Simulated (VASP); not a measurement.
# Mn (P4/nmm) in VASP: relaxation of cell and atoms with PBE

Aim: the relaxation of cell and atoms of Mn with PBE.

All numbers are computed with VASP 6.6.1; they aren't measurements. Logs are shortened: lines on timing, memory, paths and dates and some standing lists are left out, and cuts for length are marked.

## (1) The cell of the first run

Symmetry: P4/nmm, No. 129, tetragonal system. The conventional cell has a = 2.682 Å, b = 2.682 Å, c = 3.027 Å, α = 90.00°, β = 90.00°, γ = 90.00°. Mn (site symmetry 4mm) has 14 Mn at 2.31 to 3.03 Å within 3.1 Å.

## (2) Relaxation of cell and atoms, PBE

Input file INCAR:

```
SYSTEM = Mn
PREC = Accurate ; ENCUT = 600
EDIFF = 1E-6 ; ISMEAR = 0
SIGMA = 0.1 ; LREAL = .False.
LASPH = .True. ; NELM = 100
ALGO = Normal ; ISIF = 3
LWAVE = .False. ; LCHARG = .False.
GGA = PE ; IBRION = 2
NSW = 100 ; EDIFFG = -0.01
```

Input file KPOINTS:

```
Automatic mesh
0
Gamma
  20 20 18
  0 0 0
```

Input file POSCAR:

```
Mn
1.0
    2.6822024753      0.0000000000      0.0000000000
    0.0000000000      2.6822024753      0.0000000000
    0.0000000000      0.0000000000      3.0268178640
Mn
2
Direct
    0.0000000000      0.5000000000      0.2191233804
    0.5000000000      0.0000000000      0.7808766196
```

Potentials or basis: VASP PAW PBE potentials, release 64 (Mn_pv).

On the command line:

```console
$ cat potpaw_PBE.64/Mn_pv/POTCAR > POTCAR
$ mpirun -np 1 vasp_std > vasp.out
```

OUTCAR:

```text
SYSTEM = Mn
   PREC = Accurate
   ENCUT = 600
   EDIFF = 1E-6
   ISMEAR = 0
   LREAL = .False.
   LASPH = .True.
   NELM = 100
   ISIF = 3
   GGA = PE
   IBRION = 2
   NSW = 100
   EDIFFG = -0.01

 ion  position               nearest neighbor table
   1  0.000  0.500  0.219-   2 2.31   2 2.31   2 2.31   2 2.31   2 2.55   2 2.55   2 2.55   2 2.55

   2  0.500  0.000  0.781-   1 2.31   1 2.31   1 2.31   1 2.31   1 2.55   1 2.55   1 2.55   1 2.55

  LATTYP: Found a simple tetragonal cell.
 ALAT       =     2.6822024753
 C/A-ratio  =     1.1284822424

  Lattice vectors:

 A1 = (   2.6822024753,   0.0000000000,   0.0000000000)
 A2 = (   0.0000000000,   2.6822024753,   0.0000000000)
 A3 = (   0.0000000000,   0.0000000000,   3.0268178640)

Analysis of symmetry for initial positions (statically):
=====================================================================
 Subroutine PRICEL returns:
 Original cell was already a primitive cell.

 Routine SETGRP: Setting up the symmetry group for a
 simple tetragonal supercell.

 Subroutine GETGRP returns: Found 16 space group operations
 (whereof  8 operations were pure point group operations)
 out of a pool of 16 trial point group operations.

The static configuration has the point symmetry D_2d.
 The point group associated with its full space group is D_4h.

Analysis of symmetry for dynamics (positions and initial velocities):
=====================================================================
 Subroutine PRICEL returns:
 Original cell was already a primitive cell.

 Routine SETGRP: Setting up the symmetry group for a
 simple tetragonal supercell.

 Subroutine GETGRP returns: Found 16 space group operations
 (whereof  8 operations were pure point group operations)
 out of a pool of 16 trial point group operations.

The dynamic configuration has the point symmetry D_2d.
 The point group associated with its full space group is D_4h.

 Subroutine INISYM returns: Found 16 space group operations
 (whereof  8 operations are pure point group operations),
 and found     1 'primitive' translations

----------------------------------------------------------------------------------------

                                     Primitive cell

  volume of cell :      21.7756

  direct lattice vectors                    reciprocal lattice vectors
     2.682202475  0.000000000  0.000000000     0.372827931  0.000000000  0.000000000
     0.000000000  2.682202475  0.000000000     0.000000000  0.372827931  0.000000000
     0.000000000  0.000000000  3.026817864     0.000000000  0.000000000  0.330379972

  length of vectors
     2.682202475  2.682202475  3.026817864     0.372827931  0.372827931  0.330379972

  position of ions in fractional coordinates (direct lattice)
     0.000000000  0.500000000  0.219123380
     0.500000000  0.000000000  0.780876620

  ion indices of the primitive-cell ions
   primitive index   ion index
                 1           1
                 2           2

----------------------------------------------------------------------------------------

 KPOINTS: Automatic mesh

Automatic generation of k-mesh.
 Grid dimensions read from file:
 generate k-points for:   20   20   18

 Generating k-lattice:

  Cartesian coordinates                     Fractional coordinates (reciprocal lattice)
     0.018641397  0.000000000  0.000000000     0.050000000  0.000000000  0.000000000
     0.000000000  0.018641397  0.000000000     0.000000000  0.050000000  0.000000000
     0.000000000  0.000000000  0.018354443     0.000000000  0.000000000  0.055555556

  Length of vectors
     0.018641397  0.018641397  0.018354443

  Shift w.r.t. Gamma in fractional coordinates (k-lattice)
     0.000000000  0.000000000  0.000000000

 Subroutine IBZKPT returns following result:
 ===========================================

 Found    660 irreducible k-points:

 Following reciprocal coordinates:
            Coordinates               Weight
  0.000000  0.000000  0.000000      1.000000
  0.050000  0.000000  0.000000      4.000000
  0.100000  0.000000  0.000000      4.000000
  0.150000  0.000000  0.000000      4.000000
  0.200000  0.000000  0.000000      4.000000
  0.250000  0.000000  0.000000      4.000000
[... 16 lines left out ...]
  0.150000  0.100000  0.000000      8.000000
  0.200000  0.100000  0.000000      8.000000
 [... further k-points ...]
   k-points           NKPTS =    660   k-points in BZ     NKDIM =    660   number of bands    NBANDS=     17
   number of dos      NEDOS =    301   number of ions     NIONS =      2
   total plane-waves  NPLWV =  13824
   dimension x,y,z NGX =    24 NGY =   24 NGZ =   24
   dimension x,y,z NGXF=    48 NGYF=   48 NGZF=   48
   ions per type =               2
   NGX,Y,Z   is equivalent  to a cutoff of  14.88, 14.88, 13.18 a.u.
   NGXF,Y,Z  is equivalent  to a cutoff of  29.75, 29.75, 26.36 a.u.
 SYSTEM =  Mn
   PREC   = accura    normal or accurate (medium, high low for compatibility)
   ISTART =      0    job   : 0-new  1-cont  2-samecut
   ICHARG =      2    charge: 1-file 2-atom 10-const
   ISPIN  =      1    spin polarized calculation?
   LNONCOLLINEAR =      F non collinear calculations
   LSORBIT =      F    spin-orbit coupling
   LASPH  =      T    aspherical Exc in radial PAW
   ENCUT  =  600.0 eV  44.10 Ry    6.64 a.u.   5.36  5.36  6.05*2*pi/ulx,y,z
   NELM   =    100;   NELMIN=  2; NELMDL= -5     # of ELM steps
   EDIFF  = 0.1E-05   stopping-criterion for ELM
   LREAL  =      F    real-space projection
   EDIFFG = -.1E-01   stopping-criterion for IOM
   NSW    =    100    number of steps for IOM
   IBRION =      2    ionic relax: 0-MD 1-quasi-New 2-CG
   NFREE  =      1    steps in history (QN), initial steepest desc. (CG)
   ISIF   =      3    stress and relaxation
   ISYM   =      2    0-nonsym 1-usesym 2-fastsym
   POTIM  = 0.5000    time-step for ionic-motion
   TEBEG  =    0.0;   TEEND  =   0.0 temperature during run
   PSTRESS=    0.0 pullay stress
   NELECT =      26.0000    total number of electrons
   NUPDOWN=      -1.0000    fix difference up-down
   EMIN   =  10.00;   EMAX   =-10.00  energy-range for DOS
   EFERMI =   0.00;   METHOD = LEGACY
   ISMEAR =     0;   SIGMA  =   0.10  broadening in eV -4-tet -1-fermi 0-gaus
   EFERMI_NEDOS =   21; number of points for ismear=-14 and -15
   IALGO  =     38    algorithm
   IMIX   =      4    mixing-type and parameters
     AMIX     =   0.40;   BMIX     =  1.00
     AMIX_MAG =   1.60;   BMIX_MAG =  1.00
  volume/ion in A,a.u.               =      10.89        73.47
  Fermi-wavevector in a.u.,A,eV,Ry     =   1.736772  3.282023 41.040301  3.016377
  Thomas-Fermi vector in A             =   2.810123
   LORBIT       =      0    0 simple, 1 ext, 2 COOP (PROOUT), +10 PAW based schemes
   GGA     = PE    functional components
   LHFCALC =     F    Hartree Fock is set to
   AEXX    =    0.0000 exact exchange contribution
   IVDW    =     0    specifies the selected vdW correction
   LEPSILON=     F    determine dielectric tensor
   LRPA    =     F    only Hartree local field effects (RPA)
 conjugate gradient relaxation of ions
 non-spin polarized calculation
 Gauss-broadening in eV      SIGMA  =   0.10
  energy-cutoff  :      600.00
  volume of cell :       21.78
 maximum number of plane-waves:       746
 NGX is ok and might be reduce to    24
   NGX = 11   NGY = 11   NGZ = 13

--------------------------------------- Ionic step        1  -------------------------------------------

 number of electron      26.0000009 magnetization

 Free energy of the ion-electron system (eV)
  ---------------------------------------------------
  ext. energy  EPLUGINS =         0.00000000
  ---------------------------------------------------
  free energy    TOTEN  =       -17.68181276 eV

  energy without entropy =      -17.66217836  energy(sigma->0) =      -17.67199556

------------------------ aborting loop because EDIFF is reached ----------------------------------------

  FORCE on cell =-STRESS in cart. coord.  units (eV):
  Direction    XX          YY          ZZ          XY          YZ          ZX
  --------------------------------------------------------------------------------------
  -------------------------------------------------------------------------------------
  Total        0.0125168      0.0125168      0.0625187      0.0000000      0.0000000     -0.0000000
  in kB        0.9209455      0.9209455      4.5999273      0.0000000      0.0000000     -0.0000000
  external PRESSURE =       2.1472728 kB  Pullay stress =       0.0000000 kB
[... 89 lines left out ...]
  FREE ENERGIE OF THE ION-ELECTRON SYSTEM (eV)
  ---------------------------------------------------
  free  energy   TOTEN  =       -17.6882125789 eV

  energy  without entropy=      -17.6653357101  energy(sigma->0) =      -17.67677414

[... ionic steps 4 to 35 ...]

--------------------------------------- Ionic step       36  -------------------------------------------

 number of electron      26.0000012 magnetization

------------------------ aborting loop because EDIFF is reached ----------------------------------------

  FORCE on cell =-STRESS in cart. coord.  units (eV):
  Direction    XX          YY          ZZ          XY          YZ          ZX
  --------------------------------------------------------------------------------------
  -------------------------------------------------------------------------------------
  Total        0.0166432      0.0166432     -0.0665507      0.0000000     -0.0000000      0.0000000
  in kB        1.2419458      1.2419458     -4.9661283      0.0000000     -0.0000000      0.0000000
  external PRESSURE =      -0.8274123 kB  Pullay stress =       0.0000000 kB
[... 57 lines left out ...]
  energy  without entropy=      -17.8239563864  energy(sigma->0) =      -17.83147000

--------------------------------------- Ionic step       38  -------------------------------------------

 number of electron      26.0000017 magnetization

 Free energy of the ion-electron system (eV)
  ---------------------------------------------------
  ext. energy  EPLUGINS =         0.00000000
  ---------------------------------------------------
  free energy    TOTEN  =       -17.83900719 eV

  energy without entropy =      -17.82400263  energy(sigma->0) =      -17.83150491

 E-fermi :  10.5199     XC(G=0): -14.0296

 val. band max:       10.5195428260   @ k =   0.4000   0.3000   0.5000
 cond. band min:      10.5203818188   @ k =   0.4000   0.3000   0.5000
 fundamental gap:      0.0008389928
 Fermi energy:        10.5198578373

 k-point     1 :       0.0000    0.0000    0.0000
  band No.  band energies     occupation
      1     -37.8515      2.00000
      2     -37.4140      2.00000
      3     -37.4140      2.00000
      4     -37.1413      2.00000
      5     -37.1413      2.00000
      6     -37.1403      2.00000
[... 9 lines left out ...]
     16      12.5344      0.00000
     17      12.5344      0.00000
[... 443 lines left out ...]
      1     -37.7522      2.00000
      2     -37.5315      2.00000
      3     -37.3973      2.00000
      4     -37.3274      2.00000
      5     -37.2042      2.00000
      6     -37.1844      2.00000
[... 9 lines left out ...]
     16      11.3553      0.00000
     17      12.4165      0.00000

 [... further k-points ...]

------------------------ aborting loop because EDIFF is reached ----------------------------------------

  FORCE on cell =-STRESS in cart. coord.  units (eV):
  Direction    XX          YY          ZZ          XY          YZ          ZX
  --------------------------------------------------------------------------------------
  -------------------------------------------------------------------------------------
  Total       -0.0040095     -0.0040095     -0.0019389      0.0000000      0.0000000      0.0000000
  in kB       -0.2992633     -0.2992633     -0.1447165      0.0000000      0.0000000      0.0000000
  external PRESSURE =      -0.2477477 kB  Pullay stress =       0.0000000 kB
[... 17 lines left out ...]
  FREE ENERGIE OF THE ION-ELECTRON SYSTEM (eV)
  ---------------------------------------------------
  free  energy   TOTEN  =       -17.8390071949 eV

  energy  without entropy=      -17.8240026314  energy(sigma->0) =      -17.83150491

 reached required accuracy - stopping structural energy minimisation
```

It took 34 min on 1 thread of Intel Xeon Platinum 8488C (Sapphire Rapids), shared host; peak memory 0.44 GiB.

What came out:

```
Free energy                            : -17.8390 eV
Relaxed volume                         : 10.73 Å³/atom
Relaxed cell                           : a = 2.478 Å, b = 2.478 Å, c = 3.495 Å, α = 90.00°, β = 90.00°, γ = 90.00°
Space group after relaxing (to 0.05 Å) : Fm-3m (No. 225)
Energy gained by relaxing              : 78.6 meV/atom
Ionic steps                            : 38
Pressure after relaxing                : 0.0 GPa
Largest force after relaxing           : 0.008 eV/Å
Band gap on the k mesh                 : zero (band 13 reaches 12.52 eV, above the bottom of band 14 at 9.60 eV)
```

Forces on the atoms (eV/Å):
```
Mn   0.000  0.000 -0.008
Mn   0.000  0.000  0.008
```

Step by step:
| step | energy change (eV) | largest force (eV/Å) | pressure (GPa) | volume (Å³) |
| --- | --- | --- | --- | --- |
| 1 | 0.0000 | 0.2337 | 0.21 | 21.78 |
| 2 | -0.0041 | 0.1328 | -0.96 | 21.82 |
| 3 | -0.0064 | 0.0337 | -2.74 | 21.90 |
| 4 | -0.0086 | 0.0376 | -2.16 | 21.82 |
| 5 | -0.0136 | 0.0504 | 0.22 | 21.60 |
| 6 | -0.0155 | 0.0371 | 5.61 | 21.15 |
| 7 | -0.0164 | 0.0484 | 3.36 | 21.33 |
| 8 | -0.0179 | 0.0434 | 3.60 | 21.30 |
| 9 | -0.0225 | 0.0278 | 4.43 | 21.23 |
| 10 | -0.0300 | 0.0383 | 6.52 | 21.07 |
| 11 | -0.0105 | 0.5842 | 12.78 | 20.75 |
| 12 | -0.0311 | 0.0793 | 7.45 | 21.02 |
| 13 | -0.0366 | 0.1286 | 6.83 | 21.06 |
| 14 | -0.0460 | 0.3478 | 5.70 | 21.18 |
| 15 | -0.0462 | 0.4253 | 5.45 | 21.21 |
| 16 | -0.0523 | 0.3909 | 3.83 | 21.32 |
| 17 | -0.0636 | 0.2963 | -0.75 | 21.64 |
| 18 | -0.0566 | 0.1393 | -8.72 | 22.30 |
| 19 | -0.0655 | 0.2381 | -3.63 | 21.86 |
| 20 | -0.0734 | 0.2113 | -3.55 | 21.84 |
| 21 | -0.0961 | 0.1143 | -3.38 | 21.78 |
| 22 | -0.1295 | 0.1825 | -1.98 | 21.65 |
| 23 | -0.0314 | 1.4693 | 6.23 | 21.31 |
| 24 | -0.1308 | 0.3471 | -1.20 | 21.61 |
| 25 | -0.1437 | 0.3194 | 0.73 | 21.44 |
| 26 | -0.1497 | 0.2712 | 3.39 | 21.23 |
| 27 | -0.1557 | 0.0820 | -1.13 | 21.56 |
| 28 | -0.1559 | 0.1126 | -0.53 | 21.50 |
| 29 | -0.1568 | 0.0494 | 0.15 | 21.46 |
| 30 | -0.1570 | 0.0115 | 0.49 | 21.43 |
| 31 | -0.1570 | 0.0054 | 0.35 | 21.43 |
| 32 | -0.1570 | 0.0058 | 0.57 | 21.42 |
| 33 | -0.1570 | 0.0016 | 0.71 | 21.43 |
| 34 | -0.1570 | 0.0346 | -0.51 | 21.51 |
| 35 | -0.1571 | 0.0169 | -0.03 | 21.47 |
| 36 | -0.1571 | 0.0191 | -0.08 | 21.47 |
| 37 | -0.1572 | 0.0138 | -0.06 | 21.47 |
| 38 | -0.1572 | 0.0082 | -0.02 | 21.47 |

Final structure:
```
CELL_PARAMETERS angstrom
2.47830 0.00000 0.00000
0.00000 2.47830 0.00000
0.00000 0.00000 3.49492
ATOMIC_POSITIONS crystal
Mn 0.00000 0.50000 0.25016
Mn 0.50000 0.00000 0.74984
```

Levels at points of the mesh, in eV from the Fermi level:
```tsv
k point	band 11	band 12	band 13	band 14	band 15	band 16
(0.00, 0.00, 0.00)	-1.16	-1.14	0.52	0.55	1.67	2.01
(0.50, 0.00, 0.00)	-1.94	-1.94	-0.24	-0.24	0.48	0.48
(0.50, 0.50, 0.00)	1.67	1.67	2.00	2.00	2.02	2.02
(0.00, 0.00, 0.50)	-0.51	-0.50	0.14	0.14	0.14	0.14
(0.50, 0.00, 0.50)	-1.26	-1.26	0.49	0.49	1.70	1.70
(0.50, 0.50, 0.50)	-2.20	-2.20	0.34	0.34	2.01	2.01
```

Caveat: the run has no spin polarisation. Spin polarisation is off, so any magnetic state and its effect on volume and gap are missing.
